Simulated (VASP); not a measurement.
# GdO (P1) in VASP: notebook

GdO is run at these levels: PBE; tasks: single point.

Program: VASP 6.6.1. These are calculated values, not measurements. Logs are shortened: lines on timing, memory, paths and dates and some standing lists are left out, and cuts for length are marked.

## 1. The cell of the first run

The typed cell holds 2 atoms: a = 3.812 Å, b = 3.812 Å, c = 3.812 Å, α = 60.00°, β = 60.00°, γ = 60.00°.

## 2. Single point, PBE, collinear spin, ferromagnetic start

The input, INCAR:

```
PREC = Accurate
ENCUT = 520
EDIFF = 1E-7
ISMEAR = -1
SIGMA = 0.1
LREAL = F
LASPH = T
NELM = 150
ALGO = Normal
ISIF = 2
LWAVE = F
LCHARG = T
ISPIN = 2
MAGMOM = 9.1 0
LORBIT = 11
LMAXMIX = 6
GGA = PE
LELF = T
LVHAR = T
NBANDS = 23
```

The input, KPOINTS:

```
regular mesh
0
Gamma
  6 6 6
```

The input, POSCAR:

```
GdO
1.0
    0.0000000000      2.6954924791      2.6954924791
    2.6954924791      0.0000000000      2.6954924791
    2.6954924791      2.6954924791      0.0000000000
Gd O
1 1
Direct
    0.9827100000      0.0027500000      0.0057700000
    0.2134500000      0.2530300000      0.2548900000
```

Potentials or basis: VASP PAW PBE potentials, release 64 (Gd, O).

Started as:

```bash
cat potpaw_PBE.64/Gd/POTCAR potpaw_PBE.64/O/POTCAR > POTCAR
mpirun -np 1 vasp_std > vasp.out
```

OUTCAR:

```text
PREC = Accurate
   ENCUT = 520
   EDIFF = 1E-7
   ISMEAR = -1
   LREAL = F
   LASPH = T
   NELM = 150
   ISIF = 2
   ISPIN = 2
   LORBIT = 11
   GGA = PE

 ion  position               nearest neighbor table
   1  0.983  0.003  0.006-   2 2.27   2 2.33   2 2.34   2 2.39
   2  0.213  0.253  0.255-   1 2.27   1 2.33   1 2.34   1 2.39

  LATTYP: Found a face centered cubic cell.
 ALAT       =     5.3909849582

  Lattice vectors:

 A1 = (   0.0000000000,   2.6954924791,   2.6954924791)
 A2 = (   2.6954924791,   0.0000000000,   2.6954924791)
 A3 = (   2.6954924791,   2.6954924791,   0.0000000000)

Analysis of symmetry for initial positions (statically):
=====================================================================
 Subroutine PRICEL returns:
 Original cell was already a primitive cell.

 Routine SETGRP: Setting up the symmetry group for a
 face centered cubic supercell.

 Subroutine GETGRP returns: Found  1 space group operations
 (whereof  1 operations were pure point group operations)
 out of a pool of 48 trial point group operations.

The static configuration has the point symmetry C_1 .

Analysis of symmetry for dynamics (positions and initial velocities):
=====================================================================
 Subroutine PRICEL returns:
 Original cell was already a primitive cell.

 Routine SETGRP: Setting up the symmetry group for a
 face centered cubic supercell.

 Subroutine GETGRP returns: Found  1 space group operations
 (whereof  1 operations were pure point group operations)
 out of a pool of 48 trial point group operations.

The dynamic configuration has the point symmetry C_1 .

Analysis of structural, dynamic, and magnetic symmetry:
=====================================================================
 Subroutine PRICEL returns:
 Original cell was already a primitive cell.

 Routine SETGRP: Setting up the symmetry group for a
 face centered cubic supercell.

 Subroutine GETGRP returns: Found  1 space group operations
 (whereof  1 operations were pure point group operations)
 out of a pool of 48 trial point group operations.

The overall configuration has the point symmetry C_1 .

 Subroutine INISYM returns: Found  1 space group operations
 (whereof  1 operations are pure point group operations),
 and found     1 'primitive' translations

----------------------------------------------------------------------------------------

                                     Primitive cell

  volume of cell :      39.1692
[... 112 lines left out ...]
  Thomas-Fermi vector in A             =   2.514408
   LORBIT       =     11    0 simple, 1 ext, 2 COOP (PROOUT), +10 PAW based schemes
   GGA     = PE    functional components
   LHFCALC =     F    Hartree Fock is set to
   AEXX    =    0.0000 exact exchange contribution
   IVDW    =     0    specifies the selected vdW correction
   LEPSILON=     F    determine dielectric tensor
   LRPA    =     F    only Hartree local field effects (RPA)
 spin polarized calculation
  energy-cutoff  :      520.00
  volume of cell :       39.17
 maximum number of plane-waves:      1067
   NGX = 15   NGY = 15   NGZ = 15

 number of electron      24.0000000 magnetization       7.5237609

 Free energy of the ion-electron system (eV)
  ---------------------------------------------------
  ext. energy  EPLUGINS =         0.00000000
  ---------------------------------------------------
  free energy    TOTEN  =       -22.07331750 eV

  energy without entropy =      -21.99947692  energy(sigma->0) =      -22.03639721

 E-fermi :   4.1337     XC(G=0): -10.1020

 val. band max:        4.1313000585   @ k =   0.3333   0.3333   0.3333
 cond. band min:       4.1400116453   @ k =   0.1667   0.3333   0.0000
 fundamental gap:      0.0087115868
 Fermi energy:         4.1336564926

 spin component 1

 k-point     1 :       0.0000    0.0000    0.0000
  band No.  band energies     occupation
      1     -41.3236      1.00000
      2     -18.6132      1.00000
      3     -18.6011      1.00000
      4     -18.6001      1.00000
      5     -15.3527      1.00000
      6      -1.8492      1.00000
[... 613 lines left out ...]
     22      12.4592      0.00000
     23      15.4796      0.00000

 [... further k-points ...]

 spin component 2

 k-point     1 :       0.0000    0.0000    0.0000
  band No.  band energies     occupation
      1     -38.1692      1.00000
      2     -16.3282      1.00000
      3     -16.2964      1.00000
      4     -16.2898      1.00000
      5     -15.2888      1.00000
      6      -1.4854      1.00000
[... 613 lines left out ...]
     22      13.6074      0.00000
     23      16.5740      0.00000

 [... further k-points ...]

------------------------ aborting loop because EDIFF is reached ----------------------------------------

  FORCE on cell =-STRESS in cart. coord.  units (eV):
  Direction    XX          YY          ZZ          XY          YZ          ZX
  --------------------------------------------------------------------------------------
  -------------------------------------------------------------------------------------
  Total        0.0735212      0.0878165      0.0863965      0.1442849      0.0608861      0.1524196
  in kB        3.0073159      3.5920480      3.5339656      5.9018367      2.4904893      6.2345791
  external PRESSURE =       3.3777765 kB  Pullay stress =       0.0000000 kB

 VOLUME and BASIS-vectors are now :
 -----------------------------------------------------------------------------
  energy-cutoff  :      520.00
  volume of cell :       39.17
      direct lattice vectors                 reciprocal lattice vectors
     0.000000000  2.695492479  2.695492479    -0.185494860  0.185494860  0.185494860
     2.695492479  0.000000000  2.695492479     0.185494860 -0.185494860  0.185494860
     2.695492479  2.695492479  0.000000000     0.185494860  0.185494860 -0.185494860

 POSITION                                       TOTAL-FORCE (eV/Angst)
 -----------------------------------------------------------------------------------
      0.02297      2.66444      2.65630        -0.050153     -0.123251     -0.116961
      1.36909      1.26241      1.25739         0.050153      0.123251      0.116961
 -----------------------------------------------------------------------------------
    total drift:                                0.000605      0.000135      0.000118

  FREE ENERGIE OF THE ION-ELECTRON SYSTEM (eV)
  ---------------------------------------------------
  free  energy   TOTEN  =       -22.0733174974 eV

  energy  without entropy=      -21.9994769229  energy(sigma->0) =      -22.03639721

 total charge

# of ion       s       p       d       f       tot
--------------------------------------------------
    1        2.033   5.634   0.476   7.086  15.229
    2        1.569   3.431   0.000   0.000   4.999
--------------------------------------------------
tot          3.601   9.065   0.476   7.086  20.228

 magnetization (x)

# of ion       s       p       d       f       tot
--------------------------------------------------
    1        0.001  -0.056   0.172   6.728   6.845
    2        0.002  -0.017   0.000   0.000  -0.015
--------------------------------------------------
tot          0.003  -0.073   0.172   6.728   6.830
```

Wall time 9 min (1 thread of Intel Xeon 8259CL, shared host); peak memory 0.3 GiB.

What came out:

| Quantity | Value |
| --- | --- |
| Free energy | -22.0733 eV |
| Pressure | 0.3 GPa |
| Largest force | 0.177 eV/Å |
| Net moment | 7.52 μB per cell |
| Site moments | Gd +6.84; O -0.01 μB |
| Valence electrons inside the program's atomic spheres | Gd 15.23; O 5.00 |

Forces on the atoms (eV/Å):
```
Gd  -0.050 -0.123 -0.117
O    0.050  0.123  0.117
```

Caveat: spin-orbit coupling is left out, which moves the levels of the heavy elements; a cell with one magnetic atom can't hold antiferromagnetic order, which such compounds often take; semilocal functionals describe open f shells poorly, which spoils levels, moments and volumes. The state reached can hang on the start; a lower one may exist.

## 3. Single point, PBE, collinear spin, ferromagnetic start

This run uses another cell than the first one, of 19.68 Å³/atom.

The input, INCAR:

```
  ALGO = Normal
  EDIFF = 1E-6
  ENCUT = 520
  GGA = PE
  ISIF = 2
  ISMEAR = -1
  ISPIN = 2
  LASPH = T
  LCHARG = F
  LMAXMIX = 6
  LORBIT = 11
  LREAL = F
  LWAVE = F
  MAGMOM = 9.1 0
  NBANDS = 23
  NELM = 150
  PREC = Accurate
  SIGMA = 0.1
```

The input, KPOINTS:

```
k-points
0
Gamma
  6 6 6
```

The input, POSCAR:

```
GdO
1.0
    0.0000000000      2.7000000000      2.7000000000
    2.7000000000      0.0000000000      2.7000000000
    2.7000000000      2.7000000000      0.0000000000
Gd O
1 1
Direct
    0.9827100000      0.0027500000      0.0057700000
    0.2134500000      0.2530300000      0.2548900000
```

Potentials or basis: VASP PAW PBE potentials, release 64 (Gd, O).

Started as:

```bash
cat potpaw_PBE.64/Gd/POTCAR potpaw_PBE.64/O/POTCAR > POTCAR
mpirun -np 1 vasp_std > vasp.out
```

Wall time 7.9 min (1 thread of Intel Xeon 8259CL, shared host); peak memory 0.31 GiB.

Results (log left out):

* Free energy: -22.0736 eV
* Pressure: 0.0 GPa
* Largest force: 0.171 eV/Å
* Net moment: 7.52 μB per cell
* Site moments: Gd +6.84; O -0.01 μB
* Valence electrons inside the program's atomic spheres: Gd 15.23; O 5.00

Forces in eV/Å, atoms in the order of the input:
```
Gd  -0.049 -0.119 -0.113
O    0.049  0.119  0.113
```

Stress tensor (GPa, compression positive):
```
-0.04  0.55  0.58
 0.55  0.02  0.24
 0.58  0.24  0.01
```

Levels at points of the mesh, in eV from the Fermi level:
Spin up:
```
           k point  band 14  band 15  band 16  band 17  band 18  band 19
(0.00, 0.00, 0.00)    -4.55    -4.53    -2.18     2.59     2.60     4.29
(0.50, 0.00, 0.00)    -4.50    -4.46     0.41     2.41     2.69     3.03
(0.00, 0.50, 0.00)    -4.47    -4.40     0.22     2.23     2.69     3.02
(0.00, 0.00, 0.50)    -4.47    -4.40     0.24     2.24     2.69     3.02
(0.50, 0.50, 0.50)    -4.41    -4.37     0.01     2.25     2.51     2.98
(0.50, 0.50, 0.00)    -4.11    -4.06    -0.87     1.07     4.18     4.62
(0.00, 0.50, 0.50)    -4.08    -4.07    -0.85     1.04     4.18     4.67
(0.50, 0.00, 0.50)    -4.11    -4.06    -0.87     1.07     4.19     4.62
```
Spin down:
| k point | band 6 | band 7 | band 8 | band 9 | band 10 | band 11 |
| --- | --- | --- | --- | --- | --- | --- |
| (0.00, 0.00, 0.00) | -5.59 | -5.57 | -5.52 | -1.42 | 0.50 | 0.50 |
| (0.50, 0.00, 0.00) | -5.28 | -5.20 | -5.15 | 0.20 | 0.42 | 0.53 |
| (0.00, 0.50, 0.00) | -5.23 | -5.15 | -5.08 | 0.19 | 0.39 | 0.54 |
| (0.00, 0.00, 0.50) | -5.24 | -5.15 | -5.09 | 0.19 | 0.39 | 0.54 |
| (0.50, 0.50, 0.50) | -5.15 | -5.11 | -5.06 | 0.18 | 0.36 | 0.56 |
| (0.50, 0.50, 0.00) | -6.10 | -4.48 | -4.47 | 0.32 | 0.39 | 0.52 |
| (0.00, 0.50, 0.50) | -6.10 | -4.48 | -4.47 | 0.34 | 0.38 | 0.51 |
| (0.50, 0.00, 0.50) | -6.10 | -4.48 | -4.47 | 0.32 | 0.39 | 0.52 |

Caveat: spin-orbit coupling is left out, which moves the levels of the heavy elements; a cell with one magnetic atom can't hold antiferromagnetic order, which such compounds often take; semilocal functionals describe open f shells poorly, which spoils levels, moments and volumes. With open d or f shells a metallic result of PBE can be an artefact of self-interaction; +U or a hybrid may open a gap.

(Continued in part 2 of 2.)
